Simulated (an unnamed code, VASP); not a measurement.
## Two plane-wave programs on Ag3O

```
CELL_PARAMETERS angstrom
5.14796 0.00000 0.00000
-2.57398 4.45826 0.00000
0.00000 0.00000 4.95003
ATOMIC_POSITIONS crystal
Ag 0.31453 0.00000 0.21719
Ag 0.00000 0.31453 0.21719
Ag 0.68547 0.68547 0.21719
Ag 0.00000 0.68547 0.78281
Ag 0.68547 0.00000 0.78281
Ag 0.31453 0.31453 0.78281
O 0.33333 0.66667 0.50000
O 0.66667 0.33333 0.50000
```

Alike in both runs: functional LDA; k mesh 7 × 7 × 6; occupations fermi-dirac, width 0.1 eV; no spin polarisation.

The unnamed code relaxed the structure, and its values are those at the end. VASP's run is a single point on that final structure, the one shown.

|  | VASP | unnamed code |
| --- | --- | --- |
| version | VASP 6.6.1 | unnamed code |
| potentials or method | VASP PAW LDA potentials, release 64 (Ag, O) | PAW plane waves |
| plane-wave cutoff (eV) | 520 | 420 |
| valence electrons in the cell | 78 | 126 |

```tsv
	VASP	unnamed code	unnamed code less VASP
gap on the k mesh at the Fermi level (eV)	none	none	-
pressure (GPa)	0.0	0.0	-0.03
rms of the force components (eV/Å)	0.005	0.000	-0.0050
```

The unnamed code warns that its potentials were made for another functional, while VASP's fit it. LDA's correlation is that of Perdew and Zunger in VASP and of Perdew and Wang (1992) in the unnamed code. A gap of «none» marks a metal or a gap that the smearing closes. VASP's potentials hold 78 valence electrons a cell and the unnamed code's 126, so a difference there can come from the potentials and not from the codes.

Run times:

- unnamed code: 122 s of wall time on 2 threads of an Intel Xeon Platinum 8259CL (Skylake/Cascade Lake), started by `dft run input.yaml --threads 2 --pin off --max-ram 5632MiB --backend cpu --events-out ev --progress --plain --runs-dir out`.

Each time is that of a single run on a host shared with other jobs, which can slow it. The unnamed code's time covers its whole relaxation, of 9 steps. The unnamed code was a development build.
